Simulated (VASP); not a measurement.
# La (P6/mmm) in VASP: a series of runs

La is run at these levels: LDA; tasks: single point.

Program: VASP 6.6.1. These are calculated values, not measurements. Logs are shortened: lines on timing, memory, paths and dates and some standing lists are left out, and cuts for length are marked.

## 1. The cell of the first run

Symmetry: P6/mmm, No. 191, hexagonal system. The conventional cell has a = 5.571 Å, b = 5.571 Å, c = 3.338 Å, α = 90.00°, β = 90.00°, γ = 120.00°. Within 4.4 Å of La (site symmetry 6/mmm) lie 14 La at 3.34 to 3.62 Å. Within 4.2 Å of La (site symmetry -6m2) lie 11 La at 3.22 to 3.62 Å.

This isn't the form of La at room conditions, which is double hcp.

## 2. Single point, LDA (29.91 Å³/atom)

INCAR

```
SYSTEM = La
PREC     = Accurate       ! precision mode
ENCUT    = 520            ! plane-wave cutoff, eV
EDIFF    = 1E-7           ! SCF threshold, eV
ISMEAR   = -1             ! smearing method
SIGMA    = 0.1            ! smearing width, eV
LREAL    = .FALSE.        ! projectors in reciprocal space
LASPH    = .TRUE.         ! aspherical terms in the spheres
NELM     = 100            ! most SCF steps
ALGO     = Normal         ! electronic algorithm
ISIF     = 2              ! what is computed and relaxed
LWAVE    = .FALSE.        ! write WAVECAR
LCHARG   = .FALSE.        ! write CHGCAR
NBANDS   = 24             ! bands
```

KPOINTS

```
Automatic mesh
0
G
  7 7 10
  0 0 0
```

POSCAR

```
La
1.0
    5.5711900059      0.0000000000      0.0000000000
   -2.7855950029      4.8247920744      0.0000000000
    0.0000000000      0.0000000000      3.3376983758
La
3
Direct
    1.0000000000      1.0000000000      0.0000000000
    0.3333333333      0.6666666667      0.5000000000
    0.6666666667      0.3333333333      0.5000000000
```

Potentials or basis: VASP PAW LDA potentials, release 64 (La).

Started as:

```console
cat potpaw_LDA.64/La/POTCAR > POTCAR
mpirun -np 1 vasp_std > vasp.out
```

OUTCAR:

```text
SYSTEM = La
   PREC = Accurate
   ENCUT = 520
   EDIFF = 1E-7
   ISMEAR = -1
   LREAL = .FALSE.
   LASPH = .TRUE.
   NELM = 100
   ISIF = 2

 ion  position               nearest neighbor table
   1  0.000  0.000  0.000-   2 3.62   3 3.62   2 3.62   3 3.62   2 3.62   2 3.62   3 3.62   3 3.62
                             3 3.62   3 3.62   2 3.62   2 3.62
   2  0.333  0.667  0.500-   3 3.22   3 3.22   3 3.22   1 3.62   1 3.62   1 3.62   1 3.62   1 3.62
                             1 3.62
   3  0.667  0.333  0.500-   2 3.22   2 3.22   2 3.22   1 3.62   1 3.62   1 3.62   1 3.62   1 3.62
                             1 3.62

  LATTYP: Found a hexagonal cell.
 ALAT       =     5.5711900059
 C/A-ratio  =     0.5990997206

  Lattice vectors:

 A1 = (   5.5711900059,   0.0000000000,   0.0000000000)
 A2 = (  -2.7855950029,   4.8247920744,   0.0000000000)
 A3 = (   0.0000000000,   0.0000000000,   3.3376983758)

Analysis of symmetry for initial positions (statically):
=====================================================================
 Subroutine PRICEL returns:
 Original cell was already a primitive cell.

 Routine SETGRP: Setting up the symmetry group for a
 hexagonal supercell.

 Subroutine GETGRP returns: Found 24 space group operations
 (whereof 24 operations were pure point group operations)
 out of a pool of 24 trial point group operations.

The static configuration has the point symmetry D_6h.

Analysis of symmetry for dynamics (positions and initial velocities):
=====================================================================
 Subroutine PRICEL returns:
 Original cell was already a primitive cell.

 Routine SETGRP: Setting up the symmetry group for a
 hexagonal supercell.

 Subroutine GETGRP returns: Found 24 space group operations
 (whereof 24 operations were pure point group operations)
 out of a pool of 24 trial point group operations.

The dynamic configuration has the point symmetry D_6h.

 Subroutine INISYM returns: Found 24 space group operations
 (whereof 24 operations are pure point group operations),
 and found     1 'primitive' translations

----------------------------------------------------------------------------------------

                                     Primitive cell

  volume of cell :      89.7168

  direct lattice vectors                    reciprocal lattice vectors
[... 86 lines left out ...]
   LASPH  =      T    aspherical Exc in radial PAW
   ENCUT  =  520.0 eV  38.22 Ry    6.18 a.u.  10.36 10.36  6.21*2*pi/ulx,y,z
   NELM   =    100;   NELMIN=  2; NELMDL= -5     # of ELM steps
   EDIFF  = 0.1E-06   stopping-criterion for ELM
   LREAL  =      F    real-space projection
   EDIFFG = 0.1E-05   stopping-criterion for IOM
   NSW    =      0    number of steps for IOM
   IBRION =     -1    ionic relax: 0-MD 1-quasi-New 2-CG
   NFREE  =      0    steps in history (QN), initial steepest desc. (CG)
   ISIF   =      2    stress and relaxation
   ISYM   =      2    0-nonsym 1-usesym 2-fastsym
   POTIM  = 0.5000    time-step for ionic-motion
   TEBEG  =    0.0;   TEEND  =   0.0 temperature during run
   PSTRESS=    0.0 pullay stress
   NELECT =      33.0000    total number of electrons
   NUPDOWN=      -1.0000    fix difference up-down
   EMIN   =  10.00;   EMAX   =-10.00  energy-range for DOS
   EFERMI =   0.00;   METHOD = LEGACY
   ISMEAR =    -1;   SIGMA  =   0.10  broadening in eV -4-tet -1-fermi 0-gaus
   EFERMI_NEDOS =   21; number of points for ismear=-14 and -15
   IALGO  =     38    algorithm
   IMIX   =      4    mixing-type and parameters
     AMIX     =   0.40;   BMIX     =  1.00
     AMIX_MAG =   1.60;   BMIX_MAG =  1.00
  volume/ion in A,a.u.               =      29.91       201.81
  Fermi-wavevector in a.u.,A,eV,Ry     =   1.172974  2.216599 18.719810  1.375867
  Thomas-Fermi vector in A             =   2.309394
   LORBIT       =      0    0 simple, 1 ext, 2 COOP (PROOUT), +10 PAW based schemes
   GGA     = CA    functional components
   LHFCALC =     F    Hartree Fock is set to
   AEXX    =    0.0000 exact exchange contribution
   IVDW    =     0    specifies the selected vdW correction
   LEPSILON=     F    determine dielectric tensor
   LRPA    =     F    only Hartree local field effects (RPA)
 non-spin polarized calculation
  energy-cutoff  :      520.00
  volume of cell :       89.72
 maximum number of plane-waves:      2442
 NGX is ok and might be reduce to    42

 number of electron      33.0000000 magnetization

 Free energy of the ion-electron system (eV)
  ---------------------------------------------------
  ext. energy  EPLUGINS =         0.00000000
  ---------------------------------------------------
  free energy    TOTEN  =       -16.64985785 eV

  energy without entropy =      -16.51413226  energy(sigma->0) =      -16.58199505

 E-fermi :   9.9142     XC(G=0): -10.6708

 val. band max:        9.9121365842   @ k =   0.4286   0.1429   0.5000
 cond. band min:       9.9333739885   @ k =   0.2857   0.2857   0.3000
 fundamental gap:      0.0212374043
 Fermi energy:         9.9141904261

 k-point     1 :       0.0000    0.0000    0.0000
  band No.  band energies     occupation
      1     -22.7285      2.00000
      2     -22.2183      2.00000
      3     -22.1150      2.00000
      4      -7.1144      2.00000
      5      -7.1144      2.00000
      6      -6.6784      2.00000
[... 637 lines left out ...]
     23      11.5151      0.00000
     24      11.8458      0.00000

 [... further k-points ...]

------------------------ aborting loop because EDIFF is reached ----------------------------------------

  FORCE on cell =-STRESS in cart. coord.  units (eV):
  Direction    XX          YY          ZZ          XY          YZ          ZX
  --------------------------------------------------------------------------------------
  -------------------------------------------------------------------------------------
  Total        1.4719759      1.4719759      1.5719629      0.0000000      0.0000000     -0.0000000
  in kB       26.2867940     26.2867940     28.0723791      0.0000000      0.0000000     -0.0000000
  external PRESSURE =      26.8819890 kB  Pullay stress =       0.0000000 kB

 VOLUME and BASIS-vectors are now :
 -----------------------------------------------------------------------------
  energy-cutoff  :      520.00
  volume of cell :       89.72
      direct lattice vectors                 reciprocal lattice vectors
     5.571190006  0.000000000  0.000000000     0.179494865  0.103631409  0.000000000
    -2.785595003  4.824792074  0.000000000     0.000000000  0.207262818  0.000000000
     0.000000000  0.000000000  3.337698376     0.000000000  0.000000000  0.299607660

 POSITION                                       TOTAL-FORCE (eV/Angst)
 -----------------------------------------------------------------------------------
      0.00000      0.00000      0.00000         0.000000      0.000000      0.000000
     -0.00000      3.21653      1.66885         0.000000     -0.000000      0.000000
      2.78560      1.60826      1.66885        -0.000000      0.000000      0.000000
 -----------------------------------------------------------------------------------
    total drift:                               -0.000000      0.000000     -0.000000

  FREE ENERGIE OF THE ION-ELECTRON SYSTEM (eV)
  ---------------------------------------------------
  free  energy   TOTEN  =       -16.6498578453 eV

  energy  without entropy=      -16.5141322592  energy(sigma->0) =      -16.58199505
```

OSZICAR:

```text
N       E                     dE             d eps       ncg     rms          rms(c)
DAV:   1     0.387847447477E+03    0.38785E+03   -0.10687E+04  2328   0.195E+03
DAV:   2     0.406366795425E+02   -0.34721E+03   -0.34068E+03  3576   0.370E+02
DAV:   3    -0.102421680671E+02   -0.50879E+02   -0.49442E+02  3840   0.195E+02
DAV:   4    -0.159138932556E+02   -0.56717E+01   -0.51521E+01  4576   0.612E+01
DAV:   5    -0.167515974932E+02   -0.83770E+00   -0.80292E+00  4576   0.219E+01    0.567E+00
DAV:   6    -0.166996968607E+02    0.51901E-01   -0.10992E+00  4584   0.899E+00    0.306E+00
DAV:   7    -0.166501836466E+02    0.49513E-01   -0.20121E-01  4584   0.389E+00    0.605E-01
DAV:   8    -0.166493144281E+02    0.86922E-03   -0.30448E-02  4608   0.160E+00    0.160E-01
DAV:   9    -0.166497708368E+02   -0.45641E-03   -0.44885E-03  4608   0.582E-01    0.109E-01
DAV:  10    -0.166498539174E+02   -0.83081E-04   -0.57655E-04  4464   0.232E-01    0.452E-02
DAV:  11    -0.166498562442E+02   -0.23268E-05   -0.10025E-04  4496   0.869E-02    0.427E-03
DAV:  12    -0.166498575301E+02   -0.12859E-05   -0.18775E-05  4568   0.359E-02    0.230E-03
DAV:  13    -0.166498577929E+02   -0.26280E-06   -0.35950E-06  4280   0.160E-02    0.140E-03
DAV:  14    -0.166498578453E+02   -0.52423E-07   -0.67956E-07  3176   0.700E-03
   1 F= -.16649858E+02 E0= -.16581995E+02  d E =-.135726E+00
```

Wall time 3.8 min (1 thread of Intel Xeon 8259CL, shared host); peak memory 0.24 GiB.

What came out:

```
Free energy            : -16.6499 eV
Pressure               : 2.7 GPa
Band gap on the k mesh : zero (an odd number of electrons rules out a gap without spin polarisation)
```

Stress tensor (GPa, compression positive):
```
2.63 0.00 0.00
0.00 2.63 0.00
0.00 0.00 2.81
```

Levels at points of the mesh, in eV from the Fermi level:
```tsv
k point	band 14	band 15	band 16	band 17	band 18	band 19	band 20	band 21
(0.00, 0.00, 0.00)	-1.88	0.43	0.83	0.83	0.99	0.99	0.99	1.51
(0.00, 0.00, 0.50)	-2.35	-1.18	-1.18	0.16	0.83	1.21	1.21	1.85
```

Caveat: spin-orbit coupling is left out, which moves the levels of the heavy elements.

## 3. Single point, LDA (31.21 Å³/atom)

This run uses another cell than the first one, of 31.21 Å³/atom.

INCAR

```
  ALGO = Normal
  EDIFF = 1E-7
  ENCUT = 520
  ISIF = 2
  ISMEAR = -1
  LASPH = True
  LCHARG = False
  LREAL = False
  LWAVE = False
  NBANDS = 24
  NELM = 100
  PREC = Accurate
  SIGMA = 0.1
```

KPOINTS

```
k-points
0
Gamma
  7 7 10
```

POSCAR

```
La
1.0
    5.6507891888      0.0000000000      0.0000000000
   -2.8253945944      4.8937269890      0.0000000000
    0.0000000000      0.0000000000      3.3853862241
La
3
Direct
    1.0000000000      1.0000000000      0.0000000000
    0.3333333333      0.6666666667      0.5000000000
    0.6666666667      0.3333333333      0.5000000000
```

Potentials or basis: VASP PAW LDA potentials, release 64 (La).

Started as:

```console
cat potpaw_LDA.64/La/POTCAR > POTCAR
mpirun -np 1 vasp_std > vasp.out
```

Wall time 4.4 min (1 thread of Intel Xeon 8259CL, shared host); peak memory 0.25 GiB.

Results (log left out):

- Free energy: -16.6971 eV
- Pressure: 1.2 GPa
- Band gap on the k mesh: zero (an odd number of electrons rules out a gap without spin polarisation)

Stress tensor (GPa, compression positive):
```
1.08 0.00 0.00
0.00 1.08 0.00
0.00 0.00 1.45
```

Levels at points of the mesh, in eV from the Fermi level:
```tsv
k point	band 12	band 13	band 14	band 15	band 16	band 17	band 18	band 19	band 20	band 21
(0.00, 0.00, 0.00)	-15.06	-2.93	-1.77	0.39	0.79	0.79	0.91	0.91	0.98	1.49
(0.00, 0.00, 0.50)	-15.36	-2.19	-2.19	-1.12	-1.12	0.03	0.73	1.18	1.18	1.80
```

Caveat: spin-orbit coupling is left out, which moves the levels of the heavy elements.

(Part 1 of 2 ends here.)

The gap in the log of VASP goes by the Fermi energy; the results here count the filled bands.